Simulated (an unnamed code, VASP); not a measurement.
## Two plane-wave programs on C

```
C
1.0
     1.22905    0.70959    3.28297
    -1.22905    0.70959    3.28297
     0.00000   -1.41918    3.28297
C
2
Direct
  0.17920 0.17920 0.15101
  0.82080 0.82080 0.84899
```

Change from the starting cell: mode 4 frozen in at +0.032 Å and mode 6 at +0.040 Å (largest displacements).

Alike in both runs: task single point; functional PBEsol; dispersion D3(BJ); k mesh 15 × 15 × 15; occupations gaussian, width 0.05 eV; no spin polarisation.

|  | VASP | unnamed code |
| --- | --- | --- |
| version | VASP 6.6.1 | unnamed code |
| potentials or method | VASP PAW PBE potentials, release 64 (C) | scalar-relativistic, plane waves, PAW |
| plane-wave cutoff (eV) | 520 | 520 |
| valence electrons in the cell | 8 | 8 |

|  | VASP | unnamed code | unnamed code less VASP |
| --- | --- | --- | --- |
| gap on the k mesh at the Fermi level (eV) | 0.27 | 0.27 | +0.002 |
| least direct gap on the mesh (eV) | 0.27 | 0.27 | +0.002 |
| pressure (GPa) | 3.2 | 2.5 | -0.70 |
| traceless stress, the component that is largest in VASP (GPa) | 10.51 | 9.91 | -0.598 |
| rms of the force components (eV/Å) | 2.344 | 2.339 | -0.0051 |

VASP's potentials were made for PBE, not for PBEsol, and the unnamed code warns of the same on its side. Atom by atom the forces differ by 0.007 eV/Å (rms over components).

How long it took:

|  | VASP | unnamed code |
| --- | --- | --- |
| wall time | not given | 9.8 s |
| run on | 1 core | 1 thread |
| processor | Intel Xeon 6975P-C (Granite Rapids) | AMD EPYC 7R43 (Zen 3) |
| launch command | `mpirun -np 1 vasp_std > vasp.out` | `dft run input.yaml --threads 1 --pin off --max-ram 2048MiB --backend cpu --events-out ev --progress --plain --runs-dir out` |

Each run was timed once on a shared host, so it is rough. A run may also have computed things that aren't shown. The unnamed code was a development build.
